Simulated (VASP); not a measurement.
Zr2F3:

```
Zr F
1.0
     2.31523    1.33670    3.73695
    -2.31523    1.33670    3.73695
     0.00000   -2.67340    3.73695
Zr F
2 3
Direct
  0.65982 0.65982 0.65982
  0.34018 0.34018 0.34018
  0.00000 0.00000 0.50000
  0.50000 0.00000 0.00000
  0.00000 0.50000 0.00000
```

The cell was generated, and may not be a known phase.

| Quantity | Value |
| --- | --- |
| Program | VASP 6.6.1 |
| Task | relaxation of cell and atoms |
| Functional | PBE |
| Potentials or basis | VASP PAW PBE potentials, release 64 (Zr_sv, F) |
| Cutoff | 600 eV |
| k mesh | 6 × 6 × 6 |
| Occupations | gaussian, width 0.1 eV |
| Spin | no spin polarisation |

At the start: pressure 8.1 GPa; volume 13.88 Å³/atom.

**Question.** How do energy, volume and symmetry change on relaxing?

**Answer.** Over 10 steps the energy falls by 415.7 meV/atom and the volume is 16.66 Å³/atom (+20.0 %); space group R-3m (No. 166, to 0.1 Å) before and after.

The path:
```tsv
step	energy change (eV)	largest force (eV/Å)	pressure (GPa)	volume (Å³)
1	0.0000	1.1778	8.15	69.39
2	-1.6868	1.2823	0.92	75.91
3	-1.9594	1.0463	0.44	78.55
4	-1.9394	1.0012	0.94	82.79
5	-1.9964	0.9247	0.79	81.35
6	-2.0069	0.9385	0.58	80.60
7	-2.0706	0.0426	1.26	81.78
8	-2.0722	0.1106	1.44	82.00
9	-2.0738	0.1556	-1.36	84.41
10	-2.0783	0.0338	-0.10	83.29
```

Final structure:
```xyz
5
Lattice="2.7485 1.5868 3.1829 -2.7485 1.5868 3.1829 0.0000 -3.1737 3.1829" Properties=species:S:1:pos:R:3 pbc="T T T"
Zr    0.0000    0.0000    6.4644
Zr    0.0000    0.0000    3.0843
F     0.0000   -1.5868    1.5914
F     1.3742    0.7934    1.5914
F    -1.3742    0.7934    1.5914
```

Caveat: the volume moved by over 15 % at a fixed basis, so the end points are rough; an odd number of electrons without spin polarisation forces a metal; a magnetic or distorted state may lie lower.

Cost: the PBE cell relaxation behind this (5 atoms in its input) took 16 min (wall time) on one MPI rank of Intel Xeon Platinum 8259CL (Skylake/Cascade Lake). Launch command: `mpirun -np 1 vasp_std > vasp.out`. The host was shared, so the time is rough.
